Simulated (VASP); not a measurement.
# WSe2 in VASP: single point with PBEsol+D3(BJ)

Aim: the single point of WSe2 with PBEsol+D3(BJ).

Program: VASP 6.6.1. These are calculated values, not measurements. Logs are shortened: lines on timing, memory, paths and dates and some standing lists are left out, and cuts for length are marked.

## Step 1: The cell of the first run

The cell holds a slab with vacuum, 3 atoms: a = 3.235 Å, b = 3.235 Å, c = 26.140 Å, α = 90.00°, β = 90.00°, γ = 120.00°.

## Step 2: Single point, PBEsol+D3(BJ)

File INCAR:

```
SYSTEM = WSe2
PREC = Accurate ; ENCUT = 400
EDIFF = 1E-6 ; ISMEAR = 0
SIGMA = 0.04 ; LREAL = .FALSE.
LASPH = .TRUE. ; NELM = 120
ALGO = Normal ; ISIF = 2
LWAVE = .FALSE. ; LCHARG = .FALSE.
LDIPOL = .TRUE. ; IDIPOL = 3
DIPOL = 0.5 0.5 0.363 ; GGA = PS
IVDW = 12 ; NBANDS = 20
GGA_COMPAT = .FALSE. ; NELMDL = -8
```

File KPOINTS:

```
regular mesh
0
G
  12 12 1
  0 0 0
```

File POSCAR:

```
WSe2
1.0
    3.2353116643      0.0000000000      0.0000000000
   -1.6176558322      2.8018620904      0.0000000000
    0.0000000000      0.0000000000     26.1400000000
Se W
2 1
Direct
    0.6666666667      0.3333333333      0.2987525474
    0.6666666667      0.3333333333      0.4272536872
    0.3333333333      0.6666666667      0.3631128187
```

Potentials or basis: VASP PAW PBE potentials, release 64 (Se, W_sv).

Started as:

```sh
> cat potpaw_PBE.64/Se/POTCAR potpaw_PBE.64/W_sv/POTCAR > POTCAR
> mpirun -np 1 vasp_std > vasp.out
```

OUTCAR:

```text
SYSTEM = WSe2
   PREC = Accurate
   ENCUT = 400
   EDIFF = 1E-6
   ISMEAR = 0
   LREAL = .FALSE.
   LASPH = .TRUE.
   NELM = 120
   ISIF = 2
   GGA = PS
   IVDW = 12
   NELMDL = -8
 IVDW          = 12

 ion  position               nearest neighbor table
   1  0.667  0.333  0.299-   3 2.51   3 2.51   3 2.51
   2  0.667  0.333  0.427-   3 2.51   3 2.51   3 2.51
   3  0.333  0.667  0.363-   2 2.51   2 2.51   2 2.51   1 2.51   1 2.51   1 2.51

  LATTYP: Found a hexagonal cell.
 ALAT       =     3.2353116643
 C/A-ratio  =     8.0795925439

  Lattice vectors:

 A1 = (   3.2353116643,   0.0000000000,   0.0000000000)
 A2 = (  -1.6176558322,   2.8018620904,   0.0000000000)
 A3 = (   0.0000000000,   0.0000000000,  26.1400000000)

Analysis of symmetry for initial positions (statically):
=====================================================================
 Subroutine PRICEL returns:
 Original cell was already a primitive cell.

 Routine SETGRP: Setting up the symmetry group for a
 hexagonal supercell.

 Subroutine GETGRP returns: Found  6 space group operations
 (whereof  6 operations were pure point group operations)
 out of a pool of 24 trial point group operations.

The static configuration has the point symmetry C_3v.

Analysis of symmetry for dynamics (positions and initial velocities):
=====================================================================
 Subroutine PRICEL returns:
 Original cell was already a primitive cell.

 Routine SETGRP: Setting up the symmetry group for a
 hexagonal supercell.

 Subroutine GETGRP returns: Found  6 space group operations
 (whereof  6 operations were pure point group operations)
 out of a pool of 24 trial point group operations.

The dynamic configuration has the point symmetry C_3v.

 Subroutine INISYM returns: Found  6 space group operations
 (whereof  6 operations are pure point group operations),
 and found     1 'primitive' translations

----------------------------------------------------------------------------------------

                                     Primitive cell

  volume of cell :     236.9564

  direct lattice vectors                    reciprocal lattice vectors
     3.235311664  0.000000000  0.000000000     0.309089233  0.178452752  0.000000000
    -1.617655832  2.801862090  0.000000000     0.000000000  0.356905503  0.000000000
     0.000000000  0.000000000 26.140000000     0.000000000  0.000000000  0.038255547

  length of vectors
     3.235311664  3.235311664 26.140000000     0.356905503  0.356905503  0.038255547

  position of ions in fractional coordinates (direct lattice)
     0.666666667  0.333333333  0.298752547
     0.666666667  0.333333333  0.427253687
     0.333333333  0.666666667  0.363112819

  ion indices of the primitive-cell ions
   primitive index   ion index
                 1           1
                 2           2
                 3           3

----------------------------------------------------------------------------------------

 KPOINTS: regular mesh

Automatic generation of k-mesh.
 Grid dimensions read from file:
 generate k-points for:   12   12    1

 Generating k-lattice:

  Cartesian coordinates                     Fractional coordinates (reciprocal lattice)
     0.025757436  0.014871063  0.000000000     0.083333333  0.000000000  0.000000000
     0.000000000  0.029742125  0.000000000     0.000000000  0.083333333  0.000000000
     0.000000000  0.000000000  0.038255547     0.000000000  0.000000000  1.000000000

  Length of vectors
     0.029742125  0.029742125  0.038255547

  Shift w.r.t. Gamma in fractional coordinates (k-lattice)
     0.000000000  0.000000000  0.000000000

 Subroutine IBZKPT returns following result:
 ===========================================

 Found     19 irreducible k-points:

 Following reciprocal coordinates:
            Coordinates               Weight
  0.000000  0.000000  0.000000      1.000000
  0.083333  0.000000  0.000000      6.000000
  0.166667  0.000000  0.000000      6.000000
  0.250000  0.000000  0.000000      6.000000
  0.333333  0.000000  0.000000      6.000000
  0.416667  0.000000  0.000000      6.000000
[... 11 lines left out ...]
  0.333333  0.250000  0.000000     12.000000
  0.333333  0.333333  0.000000      2.000000
   k-points           NKPTS =     19   k-points in BZ     NKDIM =     19   number of bands    NBANDS=     20
   number of dos      NEDOS =    301   number of ions     NIONS =      3
   total plane-waves  NPLWV = 103680
   dimension x,y,z NGX =    24 NGY =   24 NGZ =  180
   dimension x,y,z NGXF=    48 NGYF=   48 NGZF=  360
   ions per type =               2   1
   NGX,Y,Z   is equivalent  to a cutoff of  12.33, 12.33, 11.45 a.u.
   NGXF,Y,Z  is equivalent  to a cutoff of  24.66, 24.66, 22.90 a.u.
 SYSTEM =  WSe2
   PREC   = accura    normal or accurate (medium, high low for compatibility)
   ISTART =      0    job   : 0-new  1-cont  2-samecut
   ICHARG =      2    charge: 1-file 2-atom 10-const
   ISPIN  =      1    spin polarized calculation?
   LNONCOLLINEAR =      F non collinear calculations
   LSORBIT =      F    spin-orbit coupling
   LASPH  =      T    aspherical Exc in radial PAW
   ENCUT  =  400.0 eV  29.40 Ry    5.42 a.u.   5.28  5.28 42.63*2*pi/ulx,y,z
   NELM   =    120;   NELMIN=  2; NELMDL= -8     # of ELM steps
   EDIFF  = 0.1E-05   stopping-criterion for ELM
   LREAL  =      F    real-space projection
   EDIFFG = 0.1E-04   stopping-criterion for IOM
   NSW    =      0    number of steps for IOM
   IBRION =     -1    ionic relax: 0-MD 1-quasi-New 2-CG
   NFREE  =      0    steps in history (QN), initial steepest desc. (CG)
   ISIF   =      2    stress and relaxation
   ISYM   =      2    0-nonsym 1-usesym 2-fastsym
   POTIM  = 0.5000    time-step for ionic-motion
   TEBEG  =    0.0;   TEEND  =   0.0 temperature during run
   PSTRESS=    0.0 pullay stress
   NELECT =      26.0000    total number of electrons
   NUPDOWN=      -1.0000    fix difference up-down
   EMIN   =  10.00;   EMAX   =-10.00  energy-range for DOS
   EFERMI =   0.00;   METHOD = LEGACY
   ISMEAR =     0;   SIGMA  =   0.04  broadening in eV -4-tet -1-fermi 0-gaus
   EFERMI_NEDOS =   21; number of points for ismear=-14 and -15
   IALGO  =     38    algorithm
   IMIX   =      4    mixing-type and parameters
     AMIX     =   0.40;   BMIX     =  1.00
     AMIX_MAG =   1.60;   BMIX_MAG =  1.00
  volume/ion in A,a.u.               =      78.99       533.02
  Fermi-wavevector in a.u.,A,eV,Ry     =   0.783748  1.481069  8.357528  0.614261
  Thomas-Fermi vector in A             =   1.887740
   LORBIT       =      0    0 simple, 1 ext, 2 COOP (PROOUT), +10 PAW based schemes
   GGA     = PS    functional components
   LHFCALC =     F    Hartree Fock is set to
   AEXX    =    0.0000 exact exchange contribution
   IVDW    =    12    specifies the selected vdW correction
   LEPSILON=     F    determine dielectric tensor
   LRPA    =     F    only Hartree local field effects (RPA)
 non-spin polarized calculation
 Gauss-broadening in eV      SIGMA  =   0.04
  energy-cutoff  :      400.00
  volume of cell :      236.96
 maximum number of plane-waves:      4332
 NGX is ok and might be reduce to    24
   NGX = 11   NGY = 11   NGZ = 85

 dipolmoment           0.000000      0.000000     -0.000000 electrons x Angstroem

 number of electron      26.0000002 magnetization

 dipolmoment           0.000000      0.000000      0.000273 electrons x Angstroem

 Free energy of the ion-electron system (eV)
  ---------------------------------------------------
  ext. energy  EPLUGINS =         0.00000000
  ---------------------------------------------------
  free energy    TOTEN  =       -23.22042349 eV

  energy without entropy =      -23.22042349  energy(sigma->0) =      -23.22042349

 E-fermi :  -2.0915     XC(G=0):  -3.1401

 val. band max:       -2.3050022453   @ k =   0.3333   0.3333   0.0000
 cond. band min:      -0.6528676552   @ k =   0.1667   0.1667   0.0000
 fundamental gap:      1.6521345902
 Fermi energy:        -2.0914957058

 k-point     1 :       0.0000    0.0000    0.0000
  band No.  band energies     occupation
      1     -76.2016      2.00000
      2     -40.4959      2.00000
      3     -40.3088      2.00000
      4     -40.3088      2.00000
      5     -17.3304      2.00000
      6     -16.0221      2.00000
[... 12 lines left out ...]
     19       2.4980      0.00000
     20       2.8671      0.00000

 k-point     2 :       0.0833    0.0000    0.0000
  band No.  band energies     occupation
      1     -76.2007      2.00000
      2     -40.4922      2.00000
      3     -40.3280      2.00000
      4     -40.3133      2.00000
      5     -17.2172      2.00000
      6     -15.9644      2.00000
[... 12 lines left out ...]
     19       2.6418      0.00000
     20       3.0491      0.00000

 k-point     3 :       0.1667    0.0000    0.0000
  band No.  band energies     occupation
      1     -76.1982      2.00000
      2     -40.4821      2.00000
      3     -40.3802      2.00000
      4     -40.3255      2.00000
      5     -16.8919      2.00000
      6     -15.7991      2.00000
[... 12 lines left out ...]
     19       3.0488      0.00000
     20       3.4682      0.00000

 k-point     4 :       0.2500    0.0000    0.0000
  band No.  band energies     occupation
      1     -76.1949      2.00000
      2     -40.4683      2.00000
      3     -40.4507      2.00000
      4     -40.3421      2.00000
      5     -16.3998      2.00000
      6     -15.5514      2.00000
[... 12 lines left out ...]
     19       3.6794      0.00000
     20       4.0980      0.00000

 k-point     5 :       0.3333    0.0000    0.0000
  band No.  band energies     occupation
      1     -76.1915      2.00000
      2     -40.5203      2.00000
      3     -40.4544      2.00000
      4     -40.3586      2.00000
      5     -15.8279      2.00000
      6     -15.2712      2.00000
[... 12 lines left out ...]
     19       4.3895      0.00000
     20       4.4481      0.00000

 k-point     6 :       0.4167    0.0000    0.0000
  band No.  band energies     occupation
      1     -76.1891      2.00000
      2     -40.5707      2.00000
      3     -40.4442      2.00000
      4     -40.3707      2.00000
      5     -15.3291      2.00000
      6     -15.0384      2.00000
[... 12 lines left out ...]
     19       4.6507      0.00000
     20       4.6938      0.00000

 k-point     7 :       0.5000    0.0000    0.0000
  band No.  band energies     occupation
      1     -76.1882      2.00000
      2     -40.5891      2.00000
      3     -40.4405      2.00000
      4     -40.3751      2.00000
      5     -15.1208      2.00000
      6     -14.9456      2.00000
[... 12 lines left out ...]
     19       4.7888      0.00000
     20       4.8919      0.00000
[... 162 lines left out ...]
 k-point    15 :       0.3333    0.1667    0.0000
  band No.  band energies     occupation
      1     -76.1882      2.00000
      2     -40.5540      2.00000
      3     -40.4405      2.00000
      4     -40.4112      2.00000
      5     -15.1570      2.00000
      6     -14.9397      2.00000
[... 12 lines left out ...]
     19       5.3526      0.00000
     20       5.5904      0.00000

 k-point    16 :       0.4167    0.1667    0.0000
  band No.  band energies     occupation
      1     -76.1874      2.00000
      2     -40.5662      2.00000
      3     -40.4373      2.00000
      4     -40.4189      2.00000
      5     -14.9736      2.00000
      6     -14.8540      2.00000
[... 12 lines left out ...]
     19       5.8065      0.00000
     20       6.0916      0.00000

 k-point    17 :       0.2500    0.2500    0.0000
  band No.  band energies     occupation
      1     -76.1882      2.00000
      2     -40.5374      2.00000
      3     -40.4405      2.00000
      4     -40.4282      2.00000
      5     -15.1687      2.00000
      6     -14.9377      2.00000
[... 12 lines left out ...]
     19       5.2195      0.00000
     20       5.6073      0.00000

 k-point    18 :       0.3333    0.2500    0.0000
  band No.  band energies     occupation
      1     -76.1870      2.00000
      2     -40.5408      2.00000
      3     -40.4564      2.00000
      4     -40.4354      2.00000
      5     -14.8882      2.00000
      6     -14.7987      2.00000
[... 12 lines left out ...]
     19       4.9434      0.00000
     20       6.1957      0.00000

 k-point    19 :       0.3333    0.3333    0.0000
  band No.  band energies     occupation
      1     -76.1865      2.00000
      2     -40.5186      2.00000
      3     -40.4903      2.00000
      4     -40.4336      2.00000
      5     -14.7872      2.00000
      6     -14.7433      2.00000
[... 12 lines left out ...]
     19       4.3407      0.00000
     20       6.4260      0.00000

------------------------ aborting loop because EDIFF is reached ----------------------------------------

 vacuum level on the upper side and lower side of the slab       (xc-potential included)        -0.004        -0.009

 Edisp (eV)   -0.87902

 E8    (eV) :    -0.6131

  FORCE on cell =-STRESS in cart. coord.  units (eV):
  Direction    XX          YY          ZZ          XY          YZ          ZX
  --------------------------------------------------------------------------------------
  -------------------------------------------------------------------------------------
  Total       0.34650     0.34650     0.38350    -0.00000     0.00000     0.00000
  in kB       2.34287     2.34287     2.59305    -0.00000     0.00000     0.00000
  external pressure =        2.43 kB  Pullay stress =        0.00 kB

 VOLUME and BASIS-vectors are now :
 -----------------------------------------------------------------------------
  energy-cutoff  :      400.00
  volume of cell :      236.96
      direct lattice vectors                 reciprocal lattice vectors
     3.235311664  0.000000000  0.000000000     0.309089233  0.178452752  0.000000000
    -1.617655832  2.801862090  0.000000000     0.000000000  0.356905503  0.000000000
     0.000000000  0.000000000 26.140000000     0.000000000  0.000000000  0.038255547

 POSITION                                       TOTAL-FORCE (eV/Angst)
 -----------------------------------------------------------------------------------
      1.61766      0.93395      7.80939         0.000000     -0.000000     -0.079185
      1.61766      0.93395     11.16841         0.000000      0.000000      0.168034
     -0.00000      1.86791      9.49177        -0.000000      0.000000     -0.088849
 -----------------------------------------------------------------------------------
    total drift:                                0.000000     -0.000000      0.000614

  FREE ENERGIE OF THE ION-ELECTRON SYSTEM (eV)
  ---------------------------------------------------
  free  energy   TOTEN  =       -24.0994436008 eV

  energy  without entropy=      -24.0994436008  energy(sigma->0) =      -24.09944360

 vacuum level on the upper side and lower side of the slab         2.802         2.796
```

It took 2.3 min on 1 thread of Intel Xeon 8481C, shared host; peak memory 0.33 GiB.

Results:

```yaml
Free_energy: -24.0994 eV
Largest_force: 0.168 eV/Å
Band_gap_on_the_k_mesh: 1.65 eV (least direct gap 1.83 eV)
Dispersion_energy_per_atom: -0.293 eV
```

Forces in eV/Å, atoms in the order of the input:
```
Se   0.000  0.000 -0.079
Se   0.000  0.000  0.168
W    0.000  0.000 -0.089
```

Caveat: the PAW data sets were made with another functional, which shifts forces and pressure a little; spin-orbit coupling is left out, which moves the levels of the heavy elements.
